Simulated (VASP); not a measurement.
# Ti (P-3m1) in VASP: further runs

Ti is run at these levels: PBE; tasks: single point.

Everything below comes from runs of VASP 6.6.1. Logs are shortened: lines on timing, memory, paths and dates and some standing lists are left out, and cuts for length are marked.

### Step 1. The cell of the first run

The structure is trigonal, space group P-3m1 (No. 164). Conventional cell: a = 2.938 Å, b = 2.938 Å, c = 4.651 Å, α = 90.00°, β = 90.00°, γ = 120.00°. Ti (site symmetry 3m) has 12 Ti at 2.71 to 3.05 Å within 3.6 Å.

### Step 2. Single point, PBE (atoms displaced along a vibrational mode)

The input, INCAR:

```
SYSTEM = Ti
  ALGO = Normal
  EDIFF = 1E-6
  ENCUT = 500
  GGA = PE
  GGA_COMPAT = .False.
  ISIF = 2
  ISMEAR = 0
  LASPH = .True.
  LCHARG = .False.
  LREAL = .False.
  LWAVE = .False.
  NBANDS = 19
  NELM = 120
  PREC = Accurate
  SIGMA = 0.15
```

The input, KPOINTS:

```
k-points
0
Gamma
  24 24 14
  0 0 0
```

The input, POSCAR:

```
Ti
1.0
    2.9384580613      0.0000000000      0.0000000000
   -1.4692290306      2.5447793290      0.0000000000
    0.0000000000      0.0000000000      4.6506340146
Ti
2
Direct
    0.3333333333      0.6666666667      0.2274224332
    0.6666666667      0.3333333333      0.7725775668
```

Potentials or basis: VASP PAW PBE potentials, release 64 (Ti_sv).

Command:

```sh
$ cat potpaw_PBE.64/Ti_sv/POTCAR > POTCAR
$ mpirun -np 1 vasp_std > vasp.out
```

OUTCAR:

```text
SYSTEM = Ti
   EDIFF = 1E-6
   ENCUT = 500
   GGA = PE
   ISIF = 2
   ISMEAR = 0
   LASPH = .True.
   LREAL = .False.
   NELM = 120
   PREC = Accurate

 ion  position               nearest neighbor table
   1  0.333  0.667  0.227-   2 2.71   2 2.71   2 2.71
   2  0.667  0.333  0.773-   1 2.71   1 2.71   1 2.71

  LATTYP: Found a hexagonal cell.
 ALAT       =     2.9384580613
 C/A-ratio  =     1.5826783699

  Lattice vectors:

 A1 = (   2.9384580613,   0.0000000000,   0.0000000000)
 A2 = (  -1.4692290306,   2.5447793290,   0.0000000000)
 A3 = (   0.0000000000,   0.0000000000,   4.6506340146)

Analysis of symmetry for initial positions (statically):
=====================================================================
 Subroutine PRICEL returns:
 Original cell was already a primitive cell.

 Routine SETGRP: Setting up the symmetry group for a
 hexagonal supercell.

 Subroutine GETGRP returns: Found 12 space group operations
 (whereof 12 operations were pure point group operations)
 out of a pool of 24 trial point group operations.

The static configuration has the point symmetry D_3d.

Analysis of symmetry for dynamics (positions and initial velocities):
=====================================================================
 Subroutine PRICEL returns:
 Original cell was already a primitive cell.

 Routine SETGRP: Setting up the symmetry group for a
 hexagonal supercell.

 Subroutine GETGRP returns: Found 12 space group operations
 (whereof 12 operations were pure point group operations)
 out of a pool of 24 trial point group operations.

The dynamic configuration has the point symmetry D_3d.

 Subroutine INISYM returns: Found 12 space group operations
 (whereof 12 operations are pure point group operations),
 and found     1 'primitive' translations

----------------------------------------------------------------------------------------

                                     Primitive cell

  volume of cell :      34.7762

  direct lattice vectors                    reciprocal lattice vectors
     2.938458061  0.000000000  0.000000000     0.340314539  0.196480691  0.000000000
    -1.469229031  2.544779329  0.000000000     0.000000000  0.392961381  0.000000000
     0.000000000  0.000000000  4.650634015     0.000000000  0.000000000  0.215024445

  length of vectors
     2.938458061  2.938458061  4.650634015     0.392961381  0.392961381  0.215024445

  position of ions in fractional coordinates (direct lattice)
     0.333333333  0.666666667  0.227422433
     0.666666667  0.333333333  0.772577567

  ion indices of the primitive-cell ions
   primitive index   ion index
                 1           1
                 2           2

----------------------------------------------------------------------------------------

 KPOINTS: k-points

Automatic generation of k-mesh.
 Grid dimensions read from file:
 generate k-points for:   24   24   14

 Generating k-lattice:

  Cartesian coordinates                     Fractional coordinates (reciprocal lattice)
     0.014179772  0.008186695  0.000000000     0.041666667 -0.000000000  0.000000000
     0.000000000  0.016373391  0.000000000     0.000000000  0.041666667  0.000000000
     0.000000000  0.000000000  0.015358889     0.000000000  0.000000000  0.071428571

  Length of vectors
     0.016373391  0.016373391  0.015358889

  Shift w.r.t. Gamma in fractional coordinates (k-lattice)
     0.000000000  0.000000000  0.000000000

 Subroutine IBZKPT returns following result:
 ===========================================

 Found    776 irreducible k-points:

 Following reciprocal coordinates:
            Coordinates               Weight
  0.000000  0.000000  0.000000      1.000000
  0.041667  0.000000  0.000000      6.000000
  0.083333  0.000000  0.000000      6.000000
  0.125000  0.000000  0.000000      6.000000
  0.166667 -0.000000  0.000000      6.000000
  0.208333  0.000000  0.000000      6.000000
[... 16 lines left out ...]
  0.416667  0.041667  0.000000     12.000000
  0.458333  0.041667  0.000000     12.000000
 [... further k-points ...]
   k-points           NKPTS =    776   k-points in BZ     NKDIM =    776   number of bands    NBANDS=     19
   number of dos      NEDOS =    301   number of ions     NIONS =      2
   total plane-waves  NPLWV =  20736
   dimension x,y,z NGX =    24 NGY =   24 NGZ =   36
   dimension x,y,z NGXF=    48 NGYF=   48 NGZF=   72
   ions per type =               2
   NGX,Y,Z   is equivalent  to a cutoff of  13.58, 13.58, 12.87 a.u.
   NGXF,Y,Z  is equivalent  to a cutoff of  27.16, 27.16, 25.74 a.u.
 SYSTEM =  Ti
   PREC   = accura    normal or accurate (medium, high low for compatibility)
   ISTART =      0    job   : 0-new  1-cont  2-samecut
   ICHARG =      2    charge: 1-file 2-atom 10-const
   ISPIN  =      1    spin polarized calculation?
   LNONCOLLINEAR =      F non collinear calculations
   LSORBIT =      F    spin-orbit coupling
   LASPH  =      T    aspherical Exc in radial PAW
   ENCUT  =  500.0 eV  36.75 Ry    6.06 a.u.   5.36  5.36  8.48*2*pi/ulx,y,z
   NELM   =    120;   NELMIN=  2; NELMDL= -5     # of ELM steps
   EDIFF  = 0.1E-05   stopping-criterion for ELM
   LREAL  =      F    real-space projection
   EDIFFG = 0.1E-04   stopping-criterion for IOM
   NSW    =      0    number of steps for IOM
   IBRION =     -1    ionic relax: 0-MD 1-quasi-New 2-CG
   NFREE  =      0    steps in history (QN), initial steepest desc. (CG)
   ISIF   =      2    stress and relaxation
   ISYM   =      2    0-nonsym 1-usesym 2-fastsym
   POTIM  = 0.5000    time-step for ionic-motion
   TEBEG  =    0.0;   TEEND  =   0.0 temperature during run
   PSTRESS=    0.0 pullay stress
   NELECT =      24.0000    total number of electrons
   NUPDOWN=      -1.0000    fix difference up-down
   EMIN   =  10.00;   EMAX   =-10.00  energy-range for DOS
   EFERMI =   0.00;   METHOD = LEGACY
   ISMEAR =     0;   SIGMA  =   0.15  broadening in eV -4-tet -1-fermi 0-gaus
   EFERMI_NEDOS =   21; number of points for ismear=-14 and -15
   IALGO  =     38    algorithm
   IMIX   =      4    mixing-type and parameters
     AMIX     =   0.40;   BMIX     =  1.00
     AMIX_MAG =   1.60;   BMIX_MAG =  1.00
  volume/ion in A,a.u.               =      17.39       117.34
  Fermi-wavevector in a.u.,A,eV,Ry     =   1.446721  2.733905 28.476998  2.093000
  Thomas-Fermi vector in A             =   2.564757
   LORBIT       =      0    0 simple, 1 ext, 2 COOP (PROOUT), +10 PAW based schemes
   GGA     = PE    functional components
   LHFCALC =     F    Hartree Fock is set to
   AEXX    =    0.0000 exact exchange contribution
   IVDW    =     0    specifies the selected vdW correction
   LEPSILON=     F    determine dielectric tensor
   LRPA    =     F    only Hartree local field effects (RPA)
 non-spin polarized calculation
 Gauss-broadening in eV      SIGMA  =   0.15
  energy-cutoff  :      500.00
  volume of cell :       34.78
 maximum number of plane-waves:       911
 NGX is ok and might be reduce to    24

 number of electron      23.9999993 magnetization

 Free energy of the ion-electron system (eV)
  ---------------------------------------------------
  ext. energy  EPLUGINS =         0.00000000
  ---------------------------------------------------
  free energy    TOTEN  =       -15.59327765 eV

  energy without entropy =      -15.57076743  energy(sigma->0) =      -15.58202254

 E-fermi :   8.3511     XC(G=0): -11.4726

 val. band max:        8.3484227797   @ k =  -0.0833   0.2083   0.0714
 cond. band min:       8.3515652406   @ k =  -0.1667  -0.4583   0.4286
 fundamental gap:      0.0031424609
 Fermi energy:         8.3511186649

 k-point     1 :       0.0000    0.0000    0.0000
  band No.  band energies     occupation
      1     -48.5579      2.00000
      2     -48.3892      2.00000
      3     -25.1719      2.00000
      4     -24.4997      2.00000
      5     -24.4997      2.00000
      6     -24.4052      2.00000
[... 11 lines left out ...]
     18      10.1405      0.00000
     19      11.5507      0.00000

 k-point     2 :       0.0417    0.0000    0.0000
  band No.  band energies     occupation
      1     -48.5561      2.00000
      2     -48.3887      2.00000
      3     -25.1683      2.00000
      4     -24.5100      2.00000
      5     -24.5025      2.00000
      6     -24.4045      2.00000
[... 11 lines left out ...]
     18      10.1294      0.00000
     19      11.5663      0.00000

 k-point     3 :       0.0833    0.0000    0.0000
  band No.  band energies     occupation
      1     -48.5506      2.00000
      2     -48.3870      2.00000
      3     -25.1574      2.00000
      4     -24.5385      2.00000
      5     -24.5106      2.00000
      6     -24.4067      2.00000
[... 11 lines left out ...]
     18      10.1106      0.00000
     19      11.6085      0.00000

 k-point     4 :       0.1250    0.0000    0.0000
  band No.  band energies     occupation
      1     -48.5419      2.00000
      2     -48.3846      2.00000
      3     -25.1398      2.00000
      4     -24.5808      2.00000
      5     -24.5234      2.00000
      6     -24.4404      2.00000
[... 11 lines left out ...]
     18      10.1251      0.00000
     19      11.6669      0.00000

 k-point     5 :       0.1667   -0.0000    0.0000
  band No.  band energies     occupation
      1     -48.5303      2.00000
      2     -48.3815      2.00000
      3     -25.1165      2.00000
      4     -24.6334      2.00000
      5     -24.5396      2.00000
      6     -24.4868      2.00000
[... 11 lines left out ...]
     18      10.2174      0.00000
     19      11.7306      0.00000
[... 334 lines left out ...]
      2     -48.3718      2.00000
      3     -24.9914      2.00000
      4     -24.8963      2.00000
      5     -24.7017      2.00000
      6     -24.6213      2.00000
[... 11 lines left out ...]
     18      11.4493      0.00000
     19      11.9229      0.00000

 k-point    22 :       0.3750    0.0417    0.0000
  band No.  band energies     occupation
      1     -48.4469      2.00000
      2     -48.3724      2.00000
      3     -24.9823      2.00000
      4     -24.9337      2.00000
      5     -24.7165      2.00000
      6     -24.6369      2.00000
[... 11 lines left out ...]
     18      11.7863      0.00000
     19      11.9472      0.00000

 k-point    23 :       0.4167    0.0417    0.0000
  band No.  band energies     occupation
      1     -48.4363      2.00000
      2     -48.3739      2.00000
      3     -24.9908      2.00000
      4     -24.9494      2.00000
      5     -24.7178      2.00000
      6     -24.6484      2.00000
[... 11 lines left out ...]
     18      11.9428      0.00000
     19      12.2091      0.00000

 k-point    24 :       0.4583    0.0417    0.0000
  band No.  band energies     occupation
      1     -48.4302      2.00000
      2     -48.3751      2.00000
      3     -25.0016      2.00000
      4     -24.9530      2.00000
      5     -24.7135      2.00000
      6     -24.6551      2.00000
[... 11 lines left out ...]
     18      11.9726      0.00000
     19      12.6121      0.00000

 [... further k-points ...]

------------------------ aborting loop because EDIFF is reached ----------------------------------------

  FORCE on cell =-STRESS in cart. coord.  units (eV):
  Direction    XX          YY          ZZ          XY          YZ          ZX
  --------------------------------------------------------------------------------------
  -------------------------------------------------------------------------------------
  Total        0.2316743      0.2316743      0.6956287      0.0000000     -0.0000000      0.0000000
  in kB       10.6734954     10.6734954     32.0483955      0.0000000     -0.0000000      0.0000000
  external PRESSURE =      17.7984621 kB  Pullay stress =       0.0000000 kB

 VOLUME and BASIS-vectors are now :
 -----------------------------------------------------------------------------
  energy-cutoff  :      500.00
  volume of cell :       34.78
      direct lattice vectors                 reciprocal lattice vectors
     2.938458061  0.000000000  0.000000000     0.340314539  0.196480691  0.000000000
    -1.469229031  2.544779329  0.000000000     0.000000000  0.392961381  0.000000000
     0.000000000  0.000000000  4.650634015     0.000000000  0.000000000  0.215024445

 POSITION                                       TOTAL-FORCE (eV/Angst)
 -----------------------------------------------------------------------------------
     -0.00000      1.69652      1.05766        -0.000000      0.000000      1.004491
      1.46923      0.84826      3.59298         0.000000     -0.000000     -1.004491
 -----------------------------------------------------------------------------------
    total drift:                               -0.000000      0.000000     -0.000000

  FREE ENERGIE OF THE ION-ELECTRON SYSTEM (eV)
  ---------------------------------------------------
  free  energy   TOTEN  =       -15.5932776494 eV

  energy  without entropy=      -15.5707674295  energy(sigma->0) =      -15.58202254
```

Run time: 8.4 min. Hardware: 1 thread of Oxide Virtual Turin-like, shared host; peak memory 0.44 GiB.

Results:

| Item | Value |
| --- | --- |
| Free energy | -15.5933 eV |
| Pressure | 1.8 GPa |
| Largest force | 1.004 eV/Å |
| Band gap on the k mesh | zero (bands 12 and 13 overlap by 1.06 eV) |

Forces on the atoms (eV/Å):
```
Ti   0.000  0.000  1.004
Ti   0.000  0.000 -1.004
```

Stress tensor (GPa, compression positive):
```
1.07 0.00 0.00
0.00 1.07 0.00
0.00 0.00 3.20
```

Caveat: the cell differs from its parent crystal (atoms displaced along a vibrational mode); forces of over 1 eV/Å act on the atoms, so gaps and moduli don't describe the material at rest.

### Step 3. Single point, PBE (atoms displaced along a vibrational mode)

The input, INCAR:

```
SYSTEM = Ti
ALGO = Normal
EDIFF = 1E-6
ENCUT = 500
GGA = PE
GGA_COMPAT = .FALSE.
ISIF = 2
ISMEAR = 0
LASPH = .TRUE.
LCHARG = .FALSE.
LREAL = .FALSE.
LWAVE = .FALSE.
NBANDS = 19
NELM = 120
PREC = Accurate
SIGMA = 0.15
```

The input, KPOINTS:

```
k-points
0
G
  24 24 14
  0 0 0
```

The input, POSCAR:

```
Ti
1.0
    2.9384580613      0.0000000000      0.0000000000
   -1.4692290306      2.5447793290      0.0000000000
    0.0000000000      0.0000000000      4.6506340146
Ti
2
Direct
    0.3333333333      0.6666666667      0.2338731666
    0.6666666667      0.3333333333      0.7661268334
```

Potentials or basis: VASP PAW PBE potentials, release 64 (Ti_sv).

Command:

```sh
$ cat potpaw_PBE.64/Ti_sv/POTCAR > POTCAR
$ mpirun -np 1 vasp_std > vasp.out
```

Run time: 8.5 min. Hardware: 1 thread of Oxide Virtual Turin-like, shared host; peak memory 0.44 GiB.

It converged, with:

| Property | Result |
| --- | --- |
| Free energy | -15.6419 eV |
| Pressure | 0.7 GPa |
| Largest force | 0.627 eV/Å |
| Band gap on the k mesh | zero (bands 12 and 13 overlap by 1.07 eV) |

Forces on the atoms (eV/Å):
```
Ti   0.000  0.000  0.627
Ti   0.000  0.000 -0.627
```

Stress tensor (GPa, compression positive):
```
0.38 0.00 0.00
0.00 0.38 0.00
0.00 0.00 1.48
```

Levels at points of the mesh, in eV from the Fermi level:
| k point | band 8 | band 9 | band 10 | band 11 | band 12 | band 13 | band 14 | band 15 | band 16 | band 17 |
| --- | --- | --- | --- | --- | --- | --- | --- | --- | --- | --- |
| (0.00, 0.00, 0.00) | -32.72 | -6.22 | -2.74 | 0.46 | 0.71 | 0.71 | 1.10 | 1.10 | 1.27 | 1.72 |
| (0.50, 0.00, 0.00) | -32.79 | -2.36 | -2.25 | -1.82 | -0.64 | 0.42 | 0.60 | 1.22 | 3.30 | 3.48 |
| (0.00, 0.00, 0.50) | -32.75 | -4.42 | -4.31 | -0.42 | 0.60 | 0.60 | 0.60 | 0.63 | 0.63 | 2.65 |
| (0.50, 0.00, 0.50) | -32.84 | -2.63 | -2.49 | -1.05 | -0.62 | 1.30 | 1.36 | 1.36 | 2.03 | 3.39 |

Caveat: the cell differs from its parent crystal (atoms displaced along a vibrational mode).
